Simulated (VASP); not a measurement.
# ScAlN2 (Cmmm) in VASP: single point with PBE

Aim: the single point of ScAlN2 with PBE.

Everything below comes from runs of VASP 6.6.1. Logs are shortened: lines on timing, memory, paths and dates and some standing lists are left out, and cuts for length are marked.

### Step 1. The cell of the first run

The structure is orthorhombic, space group Cmmm (No. 65). Conventional cell: a = 7.304 Å, b = 7.721 Å, c = 4.479 Å, α = 90.00°, β = 90.00°, γ = 90.00°. Within 2.6 Å of Sc (site symmetry mmm) lie 2 N at 1.92 Å. Within 2.3 Å of Al (site symmetry mmm) lie 2 N at 1.73 Å. N (site symmetry 2mm) has 1 Al at 1.73 Å and 1 Sc at 1.92 Å within 2.3 Å.

The cell was generated, and may not be a known phase.

### Step 2. Single point, PBE

Contents of INCAR:

```
PREC     = Accurate       # precision mode
ENCUT    = 600            # plane-wave cutoff, eV
EDIFF    = 1E-6           # SCF threshold, eV
ISMEAR   = 0              # smearing method
SIGMA    = 0.15           # smearing width, eV
LREAL    = F              # projectors in reciprocal space
LASPH    = T              # aspherical terms in the spheres
NELM     = 120            # most SCF steps
ALGO     = Normal         # electronic algorithm
ISIF     = 2              # what is computed and relaxed
LWAVE    = F              # write WAVECAR
LCHARG   = F              # write CHGCAR
GGA      = PE             # functional
NBANDS   = 20             # bands
GGA_COMPAT= F
```

Contents of KPOINTS:

```
regular mesh
0
Gamma
  3 3 4
```

Contents of POSCAR:

```
ScAlN2
1.0
    3.8606392407     -3.6517698514      0.0000000000
    3.8606392407      3.6517698514      0.0000000000
    0.0000000000      0.0000000000      4.4785179352
Sc Al N
1 1 2
Direct
    0.0000000000      0.0000000000      0.0000000000
    0.5000000000      0.5000000000      0.0000000000
    0.7364841984      0.2635158016      0.0000000000
    0.2635158016      0.7364841984      0.0000000000
```

Potentials or basis: VASP PAW PBE potentials, release 64 (Sc_sv, Al, N).

Started as:

```
> cat potpaw_PBE.64/Sc_sv/POTCAR potpaw_PBE.64/Al/POTCAR potpaw_PBE.64/N/POTCAR > POTCAR
> mpirun -np 1 vasp_std > vasp.out
```

OUTCAR:

```text
PREC = Accurate
   ENCUT = 600
   EDIFF = 1E-6
   ISMEAR = 0
   LREAL = F
   LASPH = T
   NELM = 120
   ISIF = 2
   GGA = PE

 ion  position               nearest neighbor table
   1  0.000  0.000  0.000-   3 1.92   4 1.92
   2  0.500  0.500  0.000-   3 1.73   4 1.73
   3  0.736  0.264  0.000-   2 1.73   1 1.92
   4  0.264  0.736  0.000-   2 1.73   1 1.92

  LATTYP: Found a base centered orthorhombic cell.
 ALAT       =     7.3035397028
 B/A-ratio  =     1.0571967560
 C/A-ratio  =     0.6131982734

  Lattice vectors:

 A1 = (  -3.8606392407,  -3.6517698514,   0.0000000000)
 A2 = (   3.8606392407,  -3.6517698514,   0.0000000000)
 A3 = (   0.0000000000,   0.0000000000,   4.4785179352)

Analysis of symmetry for initial positions (statically):
=====================================================================
 Subroutine PRICEL returns:
 Original cell was already a primitive cell.

 Routine SETGRP: Setting up the symmetry group for a
 base centered orthorhombic supercell.

 Subroutine GETGRP returns: Found  8 space group operations
 (whereof  8 operations were pure point group operations)
 out of a pool of  8 trial point group operations.

The static configuration has the point symmetry D_2h.

Analysis of symmetry for dynamics (positions and initial velocities):
=====================================================================
 Subroutine PRICEL returns:
 Original cell was already a primitive cell.

 Routine SETGRP: Setting up the symmetry group for a
 base centered orthorhombic supercell.

 Subroutine GETGRP returns: Found  8 space group operations
 (whereof  8 operations were pure point group operations)
 out of a pool of  8 trial point group operations.

The dynamic configuration has the point symmetry D_2h.

 Subroutine INISYM returns: Found  8 space group operations
 (whereof  8 operations are pure point group operations),
 and found     1 'primitive' translations

----------------------------------------------------------------------------------------

                                     Primitive cell
[... 74 lines left out ...]
   ISTART =      0    job   : 0-new  1-cont  2-samecut
   ICHARG =      2    charge: 1-file 2-atom 10-const
   ISPIN  =      1    spin polarized calculation?
   LNONCOLLINEAR =      F non collinear calculations
   LSORBIT =      F    spin-orbit coupling
   LASPH  =      T    aspherical Exc in radial PAW
   ENCUT  =  600.0 eV  44.10 Ry    6.64 a.u.  10.61 10.61  8.94*2*pi/ulx,y,z
   NELM   =    120;   NELMIN=  2; NELMDL= -5     # of ELM steps
   EDIFF  = 0.1E-05   stopping-criterion for ELM
   LREAL  =      F    real-space projection
   EDIFFG = 0.1E-04   stopping-criterion for IOM
   NSW    =      0    number of steps for IOM
   IBRION =     -1    ionic relax: 0-MD 1-quasi-New 2-CG
   NFREE  =      0    steps in history (QN), initial steepest desc. (CG)
   ISIF   =      2    stress and relaxation
   ISYM   =      2    0-nonsym 1-usesym 2-fastsym
   POTIM  = 0.5000    time-step for ionic-motion
   TEBEG  =    0.0;   TEEND  =   0.0 temperature during run
   PSTRESS=    0.0 pullay stress
   NELECT =      24.0000    total number of electrons
   NUPDOWN=      -1.0000    fix difference up-down
   EMIN   =  10.00;   EMAX   =-10.00  energy-range for DOS
   EFERMI =   0.00;   METHOD = LEGACY
   ISMEAR =     0;   SIGMA  =   0.15  broadening in eV -4-tet -1-fermi 0-gaus
   EFERMI_NEDOS =   21; number of points for ismear=-14 and -15
   IALGO  =     38    algorithm
   IMIX   =      4    mixing-type and parameters
     AMIX     =   0.40;   BMIX     =  1.00
     AMIX_MAG =   1.60;   BMIX_MAG =  1.00
  volume/ion in A,a.u.               =      31.57       213.04
  Fermi-wavevector in a.u.,A,eV,Ry     =   0.941246  1.778696 12.053989  0.885943
  Thomas-Fermi vector in A             =   2.068737
   LORBIT       =      0    0 simple, 1 ext, 2 COOP (PROOUT), +10 PAW based schemes
   GGA     = PE    functional components
   LHFCALC =     F    Hartree Fock is set to
   AEXX    =    0.0000 exact exchange contribution
   IVDW    =     0    specifies the selected vdW correction
   LEPSILON=     F    determine dielectric tensor
   LRPA    =     F    only Hartree local field effects (RPA)
 non-spin polarized calculation
 Gauss-broadening in eV      SIGMA  =   0.15
  energy-cutoff  :      600.00
  volume of cell :      126.28
 maximum number of plane-waves:      4270
 NGX is ok and might be reduce to    42

 number of electron      24.0000007 magnetization

 Free energy of the ion-electron system (eV)
  ---------------------------------------------------
  ext. energy  EPLUGINS =         0.00000000
  ---------------------------------------------------
  free energy    TOTEN  =       -24.94841643 eV

  energy without entropy =      -24.94722678  energy(sigma->0) =      -24.94782161

 E-fermi :  -0.5422     XC(G=0):  -6.4512

 val. band max:       -0.7790578444   @ k =  -0.3333   0.3333   0.0000
 cond. band min:      -0.3575937567   @ k =   0.0000   0.0000   0.0000
 fundamental gap:      0.4214640877
 Fermi energy:        -0.5421510066

 k-point     1 :       0.0000    0.0000    0.0000
  band No.  band energies     occupation
      1     -49.9097      2.00000
      2     -28.8084      2.00000
      3     -28.7787      2.00000
      4     -28.2225      2.00000
      5     -13.1390      2.00000
      6     -12.0767      2.00000
[... 265 lines left out ...]
     19       4.6262      0.00000
     20       5.1473      0.00000

------------------------ aborting loop because EDIFF is reached ----------------------------------------

  FORCE on cell =-STRESS in cart. coord.  units (eV):
  Direction    XX          YY          ZZ          XY          YZ          ZX
  --------------------------------------------------------------------------------------
  -------------------------------------------------------------------------------------
  Total        0.1819878      0.5168649      0.4617721     -0.0000000      0.0000000      0.0000000
  in kB        2.3090100      6.5578383      5.8588362     -0.0000000      0.0000000      0.0000000
  external PRESSURE =       4.9085615 kB  Pullay stress =       0.0000000 kB

 VOLUME and BASIS-vectors are now :
 -----------------------------------------------------------------------------
  energy-cutoff  :      600.00
  volume of cell :      126.28
      direct lattice vectors                 reciprocal lattice vectors
     3.860639241 -3.651769851  0.000000000     0.129512231 -0.136919910  0.000000000
     3.860639241  3.651769851  0.000000000     0.129512231  0.136919910  0.000000000
     0.000000000  0.000000000  4.478517935     0.000000000  0.000000000  0.223288153

 POSITION                                       TOTAL-FORCE (eV/Angst)
 -----------------------------------------------------------------------------------
      0.00000      0.00000      0.00000        -0.000000      0.000000      0.000000
      3.86064      0.00000      0.00000         0.000000      0.000000      0.000000
      3.86064     -1.72717      0.00000         0.000000      0.097572     -0.000000
      3.86064      1.72717      0.00000         0.000000     -0.097572      0.000000
 -----------------------------------------------------------------------------------
    total drift:                                0.000000      0.000000     -0.000000

  FREE ENERGIE OF THE ION-ELECTRON SYSTEM (eV)
  ---------------------------------------------------
  free  energy   TOTEN  =       -24.9484164314 eV

  energy  without entropy=      -24.9472267801  energy(sigma->0) =      -24.94782161
```

OSZICAR:

```text
N       E                     dE             d eps       ncg     rms          rms(c)
DAV:   1     0.226776932519E+03    0.22678E+03   -0.10709E+04   480   0.114E+03
DAV:   2     0.666785868055E+01   -0.22011E+03   -0.21270E+03   544   0.327E+02
DAV:   3    -0.359534743000E+02   -0.42621E+02   -0.40522E+02   776   0.117E+02
DAV:   4    -0.382274952218E+02   -0.22740E+01   -0.22686E+01   744   0.283E+01
DAV:   5    -0.382593592598E+02   -0.31864E-01   -0.31845E-01   624   0.333E+00    0.207E+01
DAV:   6    -0.259685497309E+02    0.12291E+02   -0.79705E+01   792   0.543E+01    0.935E+00
DAV:   7    -0.252541098279E+02    0.71444E+00   -0.57781E+00   732   0.174E+01    0.461E+00
DAV:   8    -0.250271433359E+02    0.22697E+00   -0.14067E+00   808   0.129E+01    0.234E+00
DAV:   9    -0.249465946412E+02    0.80549E-01   -0.21044E-01   780   0.547E+00    0.105E+00
DAV:  10    -0.249430931009E+02    0.35015E-02   -0.51295E-02   796   0.261E+00    0.323E-01
DAV:  11    -0.249479206563E+02   -0.48276E-02   -0.73937E-03   536   0.458E-01    0.137E-01
DAV:  12    -0.249481669858E+02   -0.24633E-03   -0.93739E-04   728   0.263E-01    0.420E-02
DAV:  13    -0.249483578317E+02   -0.19085E-03   -0.26783E-04   628   0.107E-01    0.162E-02
DAV:  14    -0.249484148815E+02   -0.57050E-04   -0.11077E-04   568   0.422E-02    0.689E-03
DAV:  15    -0.249484163846E+02   -0.15031E-05   -0.93079E-06   696   0.209E-02    0.340E-03
DAV:  16    -0.249484164314E+02   -0.46751E-07   -0.17136E-06   524   0.948E-03
   1 F= -.24948416E+02 E0= -.24947822E+02  d E =-.118965E-02
```

stdout:

```text
POSCAR found type information on POSCAR ScAlN
 POSCAR found :  3 types and       4 ions
 scaLAPACK will be used
 LDA part: xc-table for (Slater+PW92), standard interpolation
 POSCAR, INCAR and KPOINTS ok, starting setup
 FFT: planning ... GRIDC
 FFT: planning ... GRID_SOFT
 FFT: planning ... GRID
 WAVECAR not read
 entering main loop
```

It took 36 s on 1 thread of Intel Xeon 8481C, shared host; peak memory 0.26 GiB.

What came out:

| Property | Result |
| --- | --- |
| Free energy | -24.9484 eV |
| Pressure | 0.5 GPa |
| Largest force | 0.098 eV/Å |
| Band gap on the k mesh | 0.42 eV (least direct gap 0.63 eV) |

Forces on the atoms (eV/Å):
```
Sc   0.000  0.000  0.000
Al   0.000  0.000  0.000
N    0.000  0.098  0.000
N    0.000 -0.098  0.000
```

Caveat: semilocal functionals underestimate gaps, and a narrow one can read as zero.
